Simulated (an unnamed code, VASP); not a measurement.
**One calculation of SnO2, two programs**

```xyz
6
Lattice="3.2306 0.0000 0.0000 -1.6153 2.7978 0.0000 0.0000 0.0000 10.7906" Properties=species:S:1:pos:R:3 pbc="T T T"
Sn    0.0000    0.0000    5.3953
Sn    0.0000    0.0000    0.0000
O     1.6153    0.9326    4.3795
O     0.0000    1.8652    6.4111
O     0.0000    1.8652    9.7747
O     1.6153    0.9326    1.0158
```

Alike in both runs: task single point; functional BLYP; k mesh 8 × 8 × 3; no spin polarisation.

|  | VASP | unnamed code |
| --- | --- | --- |
| version | VASP 6.6.1 | unnamed code |
| potentials or method | VASP PAW PBE potentials, release 64 (Sn_d, O), cutoff 600 eV | plane waves, PAW |
| occupations | gaussian, width 0.01 eV | fixed |
| valence electrons in the cell | 52 | 52 |

The unnamed code gave:

```
pressure (GPa)                                                : 3.3
traceless stress, the component that is largest in VASP (GPa) : -1.60
```

Task: Which values does VASP return?

Result: Pressure (GPa): 4.0; traceless stress, the component that is largest in VASP (GPa): -2.07.

VASP's potentials were made for PBE, not for BLYP.
